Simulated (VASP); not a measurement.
**Er2AlAs3: relaxation of cell and atoms with PBE**

Er2AlAs3:

```
Er Al As
1.0
     3.93409    0.00000    0.00000
     0.00000    3.93409    0.00000
     0.00000    0.00000    8.68317
Er Al As
2 1 3
Direct
  0.00000 0.50000 0.73650
  0.50000 0.00000 0.26350
  0.00000 0.00000 0.00000
  0.50000 0.50000 0.00000
  0.00000 0.50000 0.38350
  0.50000 0.00000 0.61650
```

The cell was generated, and may not be a known phase.

```yaml
Program: VASP 6.6.1
Task: relaxation of cell and atoms
Functional: PBE
Potentials_or_basis: VASP PAW PBE potentials, release 64 (Er_3, Al, As), 4f in core
Cutoff: 500 eV
k_mesh: 4 × 4 × 2
Occupations: gaussian, width 0.1 eV
Spin: no spin polarisation
Dipole_correction: no
Further_INCAR_settings: ALGO = Normal; EDIFF = 1e-07; IBRION = 2; EDIFFG = -0.04; NSW = 90; ISIF = 3
```

| Item | Value |
| --- | --- |
| Relaxed volume | 21.36 Å³/atom |
| Relaxed cell | a = 4.013 Å, b = 4.013 Å, c = 7.957 Å, α = 90.00°, β = 90.00°, γ = 90.00° |
| Space group after relaxing (to 0.1 Å) | P-4m2 (No. 115) |
| Energy gained by relaxing | 172.8 meV/atom |
| Ionic steps | 22 |
| Pressure after relaxing | 0.0 GPa |
| Largest force after relaxing | 0.018 eV/Å |
| Band gap on the k mesh | zero (bands 18 and 19 overlap by 0.73 eV) |

Forces in eV/Å, atoms in the order of the input:
```
Er   0.000  0.000 -0.013
Er   0.000  0.000  0.013
Al   0.000  0.000  0.000
As   0.000  0.000  0.000
As   0.000  0.000  0.018
As   0.000  0.000 -0.018
```

The path:
| step | energy change (eV) | largest force (eV/Å) | pressure (GPa) | volume (Å³) |
| --- | --- | --- | --- | --- |
| 1 | 0.0000 | 1.3589 | -1.75 | 134.39 |
| 2 | -0.1856 | 0.9839 | 0.84 | 129.67 |
| 3 | -0.2407 | 0.7321 | 3.71 | 125.51 |
| 4 | -0.3705 | 0.7030 | 2.72 | 127.13 |
| 5 | -0.6230 | 0.8045 | 0.54 | 132.09 |
| 6 | -0.4731 | 0.9299 | -2.26 | 142.39 |
| 7 | -0.6624 | 0.7483 | -0.57 | 135.57 |
| 8 | -0.6635 | 0.7543 | -0.43 | 135.09 |
| 9 | -0.7266 | 0.6235 | -0.68 | 134.87 |
| 10 | -0.8599 | 0.3295 | -1.32 | 134.14 |
| 11 | -0.9539 | 0.3293 | -2.54 | 132.38 |
| 12 | -0.9597 | 0.2765 | -1.85 | 133.31 |
| 13 | -0.9812 | 0.2798 | -2.18 | 132.92 |
| 14 | -0.9769 | 0.2752 | 2.80 | 123.57 |
| 15 | -1.0180 | 0.2895 | 0.07 | 128.24 |
| 16 | -1.0287 | 0.1800 | -0.11 | 128.25 |
| 17 | -1.0321 | 0.0740 | -0.26 | 128.25 |
| 18 | -1.0343 | 0.0677 | 0.52 | 127.17 |
| 19 | -1.0350 | 0.0667 | 0.27 | 127.52 |
| 20 | -1.0363 | 0.0581 | -0.08 | 128.24 |
| 21 | -1.0363 | 0.0584 | -0.08 | 128.22 |
| 22 | -1.0368 | 0.0180 | 0.00 | 128.15 |

Final structure:
```
CELL_PARAMETERS angstrom
4.01307 0.00000 0.00000
0.00000 4.01307 0.00000
0.00000 0.00000 7.95721
ATOMIC_POSITIONS crystal
Er 0.00000 0.50000 0.68518
Er 0.50000 0.00000 0.31482
Al 0.00000 0.00000 0.00000
As 0.50000 0.50000 0.00000
As 0.00000 0.50000 0.32247
As 0.50000 0.00000 0.67753
```

Levels at points of the mesh, in eV from the Fermi level:
```
           k point  band 16  band 17  band 18  band 19  band 20  band 21
(0.00, 0.00, 0.00)    -0.68    -0.58    -0.32    -0.32     0.37     1.23
(0.50, 0.00, 0.00)    -1.94    -0.92    -0.20     1.38     1.49     1.65
(0.50, 0.50, 0.00)    -2.55    -1.73    -1.73     0.52     1.51     1.56
(0.00, 0.00, 0.50)    -0.92    -0.74    -0.06     0.52     0.52     1.51
(0.50, 0.00, 0.50)    -2.27    -0.69    -0.45     1.01     1.73     2.37
(0.50, 0.50, 0.50)    -1.33    -0.99    -0.63    -0.63    -0.60     2.91
```

It took 6.2 min on 1 thread of AMD EPYC 9R45 96-Core Processor (Zen 5) (shared host), peak memory 0.23 GiB.

Caveat: the k points lie up to 0.39 Å⁻¹ apart in the final cell, too coarse for converged energies and pressures of a metal; spin-orbit coupling is left out, which moves the levels of the heavy elements; the 4f electrons are frozen in the core, so they carry no moment and show no levels. Spin polarisation is off, so any magnetic state and its effect on volume and gap are missing.
